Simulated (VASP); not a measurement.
# CmSe2 (P4/nmm) in VASP: notebook

CmSe2 is run at these levels: PBE+U; tasks: single point.

All numbers are computed with VASP 6.6.1; they aren't measurements. Logs are shortened: lines on timing, memory, paths and dates and some standing lists are left out, and cuts for length are marked.

### Step 1. The cell of the first run

It takes space group P4/nmm (No. 129, tetragonal). Conventional cell: a = 4.302 Å, b = 4.302 Å, c = 7.585 Å, α = 90.00°, β = 90.00°, γ = 90.00°. Cm (site symmetry 4mm) has 9 Se at 2.66 to 3.37 Å within 3.5 Å. Within 4.4 Å of Se (site symmetry 4mm) lie 6 Cm at 3.23 to 4.22 Å and 12 Se at 3.42 to 4.30 Å. Se (site symmetry -4m2) has 4 Cm at 2.66 Å and 8 Se at 3.04 to 3.42 Å within 3.5 Å.

### Step 2. Single point, PBE+U, collinear spin

INCAR

```
PREC = Accurate ; ENCUT = 520
EDIFF = 1E-6 ; ISMEAR = 0
SIGMA = 0.05 ; LREAL = False
LASPH = True ; NELM = 150
ALGO = Normal ; ISIF = 2
LWAVE = False ; LCHARG = False
ISPIN = 2 ; MAGMOM = 6 6 0 0 0 0
LORBIT = 11 ; LMAXMIX = 6
LDAU = True ; LDAUTYPE = 1
LDAUL = 3 -1 ; LDAUU = 6 0
LDAUJ = 0.9 0 ; LDAUPRINT = 1
GGA = PE ; NBANDS = 43
```

KPOINTS

```
Automatic mesh
0
Gamma
  5 5 3
```

POSCAR

```
CmSe2
1.0
    4.3024139615      0.0000000000      0.0000000000
    0.0000000000      4.3024139615      0.0000000000
    0.0000000000      0.0000000000      7.5852290926
Cm Se
2 4
Direct
    0.5000000000      0.0000000000      0.2058000000
    0.0000000000      0.5000000000      0.7942000000
    0.5000000000      0.0000000000      0.6497000000
    0.0000000000      0.5000000000      0.3503000000
    0.0000000000      0.0000000000      0.0000000000
    0.5000000000      0.5000000000      0.0000000000
```

Potentials or basis: VASP PAW PBE potentials, release 64 (Cm, Se).

Started as:

```
cat potpaw_PBE.64/Cm/POTCAR potpaw_PBE.64/Se/POTCAR > POTCAR
mpirun -np 1 vasp_std > vasp.out
```

OUTCAR:

```text
PREC = Accurate
   ENCUT = 520
   EDIFF = 1E-6
   ISMEAR = 0
   LREAL = False
   LASPH = True
   NELM = 150
   ISIF = 2
   ISPIN = 2
   LORBIT = 11
   GGA = PE

 ion  position               nearest neighbor table
   1  0.500  0.000  0.206-   5 2.66   6 2.66   6 2.66   5 2.66
   2  0.000  0.500  0.794-   5 2.66   6 2.66   5 2.66   6 2.66
   3  0.500  0.000  0.650-
   4  0.000  0.500  0.350-
   5  0.000  0.000  0.000-   2 2.66   2 2.66   1 2.66   1 2.66
   6  0.500  0.500  0.000-   2 2.66   2 2.66   1 2.66   1 2.66

  LATTYP: Found a simple tetragonal cell.
 ALAT       =     4.3024139615
 C/A-ratio  =     1.7630170319

  Lattice vectors:

 A1 = (   4.3024139615,   0.0000000000,   0.0000000000)
 A2 = (   0.0000000000,   4.3024139615,   0.0000000000)
 A3 = (   0.0000000000,   0.0000000000,   7.5852290926)

Analysis of symmetry for initial positions (statically):
=====================================================================
 Subroutine PRICEL returns:
 Original cell was already a primitive cell.

 Routine SETGRP: Setting up the symmetry group for a
 simple tetragonal supercell.

 Subroutine GETGRP returns: Found 16 space group operations
 (whereof  8 operations were pure point group operations)
 out of a pool of 16 trial point group operations.

The static configuration has the point symmetry D_2d.
 The point group associated with its full space group is D_4h.

Analysis of symmetry for dynamics (positions and initial velocities):
=====================================================================
 Subroutine PRICEL returns:
 Original cell was already a primitive cell.

 Routine SETGRP: Setting up the symmetry group for a
 simple tetragonal supercell.

 Subroutine GETGRP returns: Found 16 space group operations
 (whereof  8 operations were pure point group operations)
 out of a pool of 16 trial point group operations.

The dynamic configuration has the point symmetry D_2d.
 The point group associated with its full space group is D_4h.

Analysis of structural, dynamic, and magnetic symmetry:
[... 232 lines left out ...]
  o =  0.9952  v =  0.0000 -0.0000  0.0000 -0.0000 -0.4760  0.0000 -0.8794  0.0000  0.0000  0.0000  0.0000  0.0000  0.0000  0.0000      0.0000  0.0000  0.0000  0.0000  0.0000  0.0000  0.0000  0.0000  0.0000  0.0000  0.0000  0.0000  0.0000  0.0000

 number of electron      59.9999998 magnetization      13.4691153

 Free energy of the ion-electron system (eV)
  ---------------------------------------------------
  ext. energy  EPLUGINS =         0.00000000
  ---------------------------------------------------
  free energy    TOTEN  =       -53.33496485 eV

  energy without entropy =      -53.32438302  energy(sigma->0) =      -53.32967394

 E-fermi :   6.5140     XC(G=0): -10.5197

 val. band max:        6.4987942365   @ k =   0.2000   0.2000   0.0000
 cond. band min:       6.5185795992   @ k =   0.4000   0.0000   0.3333
 fundamental gap:      0.0197853626
 Fermi energy:         6.5140384666

 spin component 1

 k-point     1 :       0.0000    0.0000    0.0000
  band No.  band energies     occupation
      1     -44.9042      1.00000
      2     -44.9003      1.00000
      3     -15.2220      1.00000
      4     -14.8590      1.00000
      5     -14.8590      1.00000
      6     -14.8385      1.00000
[... 529 lines left out ...]
     41      10.2716      0.00000
     42      10.7582      0.00000
 Fermi energy:         6.5140384666

 spin component 2

 k-point     1 :       0.0000    0.0000    0.0000
  band No.  band energies     occupation
      1     -41.1444      1.00000
      2     -41.1385      1.00000
      3     -12.8530      1.00000
      4     -12.1966      1.00000
      5     -12.1966      1.00000
      6     -12.1353      1.00000
[... 529 lines left out ...]
     41      11.6544      0.00000
     42      11.9981      0.00000
 [bands above 42 left out]

------------------------ aborting loop because EDIFF is reached ----------------------------------------

  FORCE on cell =-STRESS in cart. coord.  units (eV):
  Direction    XX          YY          ZZ          XY          YZ          ZX
  --------------------------------------------------------------------------------------
  -------------------------------------------------------------------------------------
  Total       12.1243033     12.1243033     15.6704255      0.0000000      0.0000000     -0.0000000
  in kB      138.3484461    138.3484461    178.8126668      0.0000000      0.0000000     -0.0000000
  external PRESSURE =     151.8365197 kB  Pullay stress =       0.0000000 kB

 VOLUME and BASIS-vectors are now :
 -----------------------------------------------------------------------------
  energy-cutoff  :      520.00
  volume of cell :      140.41
      direct lattice vectors                 reciprocal lattice vectors
     4.302413962  0.000000000  0.000000000     0.232427658  0.000000000  0.000000000
     0.000000000  4.302413962  0.000000000     0.000000000  0.232427658  0.000000000
     0.000000000  0.000000000  7.585229093     0.000000000  0.000000000  0.131835174

 POSITION                                       TOTAL-FORCE (eV/Angst)
 -----------------------------------------------------------------------------------
      2.15121      0.00000      1.56104         0.000000      0.000000      5.575518
      0.00000      2.15121      6.02419         0.000000     -0.000000     -5.575518
      2.15121      0.00000      4.92812         0.000000      0.000000     -0.590967
      0.00000      2.15121      2.65711         0.000000      0.000000      0.590967
      0.00000      0.00000      0.00000         0.000000      0.000000     -0.000000
      2.15121      2.15121      0.00000         0.000000      0.000000     -0.000000
 -----------------------------------------------------------------------------------
    total drift:                                0.000000      0.000000     -0.000000

  FREE ENERGIE OF THE ION-ELECTRON SYSTEM (eV)
  ---------------------------------------------------
  free  energy   TOTEN  =       -53.3349648532 eV

  energy  without entropy=      -53.3243830193  energy(sigma->0) =      -53.32967394

 total charge

# of ion       s       p       d       f       tot
--------------------------------------------------
    1        2.171   6.276   0.892   7.064  16.403
    2        2.171   6.276   0.892   7.064  16.403
    3        1.466   2.298   0.012   0.000   3.776
    4        1.466   2.298   0.012   0.000   3.776
    5        1.478   2.519   0.064   0.000   4.061
    6        1.478   2.519   0.064   0.000   4.061
--------------------------------------------------
tot         10.230  22.186   1.937  14.129  48.481

 magnetization (x)

# of ion       s       p       d       f       tot
--------------------------------------------------
    1        0.029  -0.092   0.135   6.816   6.888
    2        0.029  -0.092   0.135   6.816   6.888
    3       -0.003  -0.129   0.001   0.000  -0.132
    4       -0.003  -0.129   0.001   0.000  -0.132
    5       -0.008  -0.113   0.007   0.000  -0.114
    6       -0.008  -0.113   0.007   0.000  -0.114
--------------------------------------------------
tot          0.034  -0.668   0.285  13.633  13.285
```

stdout:

```text
POSCAR found type information on POSCAR CmSe
 POSCAR found :  2 types and       6 ions
 scaLAPACK will be used
 LDA part: xc-table for (Slater+PW92), standard interpolation
 POSCAR, INCAR and KPOINTS ok, starting setup
 FFT: planning ... GRIDC
 FFT: planning ... GRID_SOFT
 FFT: planning ... GRID
 WAVECAR not read
 entering main loop
```

Run time: 7.3 min. Hardware: 1 thread of Intel Xeon Platinum 8259CL at 2.50GHz (Skylake/Cascade Lake), shared host; peak memory 0.34 GiB.

Results:

* Free energy: -53.3350 eV
* Pressure: 15.2 GPa
* Largest force: 5.576 eV/Å
* Net moment: 13.47 μB per cell
* Site moments: Cm +6.89; Se -0.13, -0.11 (each value once) μB
* Valence electrons inside the program's atomic spheres: Cm 16.40; Se 3.78, 4.06 (each value once)

Forces on the atoms (eV/Å):
```
Cm   0.000  0.000  5.576
Cm   0.000  0.000 -5.576
Se   0.000  0.000 -0.591
Se   0.000  0.000  0.591
Se   0.000  0.000  0.000
Se   0.000  0.000  0.000
```

Stress tensor (GPa, compression positive):
```
13.83  0.00  0.00
 0.00 13.83  0.00
 0.00  0.00 17.88
```

Levels at points of the mesh, in eV from the Fermi level:
Spin up:
```tsv
k point	band 33	band 34	band 35	band 36	band 37	band 38	band 39	band 40
(0.00, 0.00, 0.00)	-1.28	-0.83	-0.83	0.62	0.62	0.67	1.52	2.06
```
Spin down:
```csv
k point,band 21,band 22,band 23,band 24,band 25,band 26
"(0.00, 0.00, 0.00)",-1.28,0.60,0.60,0.62,2.14,2.55
```

Eigenvalues of the final occupation matrices:
| site | spin | trace | eigenvalues |
| --- | --- | --- | --- |
| site 1 f | 1 | 6.96 | 0.99 0.99 0.99 0.99 0.99 1.00 1.00 |
| site 1 f | 2 | 0.13 | 0.01 0.01 0.01 0.02 0.02 0.02 0.04 |
| site 2 f | 1 | 6.96 | 0.99 0.99 0.99 0.99 0.99 1.00 1.00 |
| site 2 f | 2 | 0.13 | 0.01 0.01 0.01 0.02 0.02 0.02 0.04 |

Caveat: the magnetic or orbital state may not be the lowest; the cell stands under pressure; spin-orbit coupling is left out, which moves the levels of the heavy elements; forces of over 1 eV/Å act on the atoms, so gaps and moduli don't describe the material at rest.

### Step 3. Single point, PBE+U, collinear spin

INCAR

```
  ALGO = Normal
  EDIFF = 1E-6
  ENCUT = 520
  GGA = PE
  ISIF = 2
  ISMEAR = 0
  ISPIN = 2
  LASPH = T
  LCHARG = F
  LDAU = T
  LDAUJ = 0.9 0
  LDAUL = 3 -1
  LDAUPRINT = 1
  LDAUTYPE = 1
  LDAUU = 6 0
  LMAXMIX = 6
  LORBIT = 11
  LREAL = F
  LWAVE = F
  MAGMOM = 7.29 7.29 -0.25 -0.25 -0.18 -0.18
  NBANDS = 43
  NELM = 150
  PREC = Accurate
  SIGMA = 0.05
```

KPOINTS

```
k-points
0
Gamma
  5 5 3
```

POSCAR is that of step 2.

Potentials or basis: VASP PAW PBE potentials, release 64 (Cm, Se).

Started as:

```
cat potpaw_PBE.64/Cm/POTCAR potpaw_PBE.64/Se/POTCAR > POTCAR
mpirun -np 1 vasp_std > vasp.out
```

OUTCAR:

```text
EDIFF = 1E-6
   ENCUT = 520
   GGA = PE
   ISIF = 2
   ISMEAR = 0
   ISPIN = 2
   LASPH = T
   LORBIT = 11
   LREAL = F
   NELM = 150
   PREC = Accurate

 ion  position               nearest neighbor table
   1  0.500  0.000  0.206-   5 2.66   6 2.66   6 2.66   5 2.66
   2  0.000  0.500  0.794-   5 2.66   6 2.66   5 2.66   6 2.66
   3  0.500  0.000  0.650-
   4  0.000  0.500  0.350-
   5  0.000  0.000  0.000-   2 2.66   2 2.66   1 2.66   1 2.66
   6  0.500  0.500  0.000-   2 2.66   2 2.66   1 2.66   1 2.66
[... 1400 lines left out ...]
      2.15121      0.00000      1.56104         0.000000      0.000000      5.575945
      0.00000      2.15121      6.02419        -0.000000      0.000000     -5.575945
      2.15121      0.00000      4.92812         0.000000     -0.000000     -0.590851
      0.00000      2.15121      2.65711         0.000000      0.000000      0.590851
      0.00000      0.00000      0.00000         0.000000      0.000000      0.000000
      2.15121      2.15121      0.00000         0.000000      0.000000      0.000000
 -----------------------------------------------------------------------------------
    total drift:                                0.000000      0.000000     -0.000000

  FREE ENERGIE OF THE ION-ELECTRON SYSTEM (eV)
  ---------------------------------------------------
  free  energy   TOTEN  =       -53.3349650096 eV

  energy  without entropy=      -53.3243837774  energy(sigma->0) =      -53.32967439

 total charge

# of ion       s       p       d       f       tot
--------------------------------------------------
    1        2.171   6.276   0.892   7.065  16.403
    2        2.171   6.276   0.892   7.065  16.403
    3        1.466   2.298   0.012   0.000   3.776
    4        1.466   2.298   0.012   0.000   3.776
    5        1.478   2.519   0.064   0.000   4.061
    6        1.478   2.519   0.064   0.000   4.061
--------------------------------------------------
tot         10.230  22.185   1.937  14.129  48.480

 magnetization (x)

# of ion       s       p       d       f       tot
--------------------------------------------------
    1        0.029  -0.092   0.135   6.816   6.888
    2        0.029  -0.092   0.135   6.816   6.888
    3       -0.003  -0.130   0.001   0.000  -0.132
    4       -0.003  -0.130   0.001   0.000  -0.132
    5       -0.008  -0.113   0.007   0.000  -0.114
    6       -0.008  -0.113   0.007   0.000  -0.114
--------------------------------------------------
tot          0.034  -0.669   0.285  13.633  13.283
```

stdout:

```text
POSCAR found type information on POSCAR CmSe
 POSCAR found :  2 types and       6 ions
 scaLAPACK will be used
 LDA part: xc-table for (Slater+PW92), standard interpolation
 POSCAR, INCAR and KPOINTS ok, starting setup
 FFT: planning ... GRIDC
 FFT: planning ... GRID_SOFT
 FFT: planning ... GRID
 WAVECAR not read
 entering main loop
```

It took 6.6 min on 1 thread of Intel Xeon Platinum 8259CL at 2.50GHz (Skylake/Cascade Lake), shared host; peak memory 0.35 GiB.

What came out:

| Quantity | Value |
| --- | --- |
| Free energy | -53.3350 eV |
| Pressure | 15.2 GPa |
| Largest force | 5.576 eV/Å |
| Net moment | 13.46 μB per cell |
| Site moments | Cm +6.89; Se -0.13, -0.11 (each value once) μB |
| Valence electrons inside the program's atomic spheres | Cm 16.40; Se 3.78, 4.06 (each value once) |

Forces in eV/Å, atoms in the order of the input:
```
Cm   0.000  0.000  5.576
Cm   0.000  0.000 -5.576
Se   0.000  0.000 -0.591
Se   0.000  0.000  0.591
Se   0.000  0.000  0.000
Se   0.000  0.000  0.000
```

Levels at points of the mesh, in eV from the Fermi level:
Spin up:
| k point | band 32 | band 33 | band 34 | band 35 | band 36 | band 37 | band 38 | band 39 | band 40 | band 41 |
| --- | --- | --- | --- | --- | --- | --- | --- | --- | --- | --- |
| (0.00, 0.00, 0.00) | -1.28 | -1.28 | -0.83 | -0.83 | 0.62 | 0.62 | 0.67 | 1.52 | 2.06 | 2.53 |
Spin down:
```
           k point  band 20  band 21  band 22  band 23  band 24  band 25  band 26  band 27
(0.00, 0.00, 0.00)    -1.28    -1.28     0.60     0.60     0.62     2.14     2.55     2.60
```

Eigenvalues of the final occupation matrices:
```csv
site,spin,trace,eigenvalues
site 1 f,1,6.96,0.99 0.99 0.99 0.99 0.99 1.00 1.00
site 1 f,2,0.13,0.01 0.01 0.01 0.02 0.02 0.02 0.04
site 2 f,1,6.96,0.99 0.99 0.99 0.99 0.99 1.00 1.00
site 2 f,2,0.13,0.01 0.01 0.01 0.02 0.02 0.02 0.04
```

Caveat: the magnetic or orbital state may not be the lowest; the cell stands under pressure; spin-orbit coupling is left out, which moves the levels of the heavy elements; forces of over 1 eV/Å act on the atoms, so gaps and moduli don't describe the material at rest.
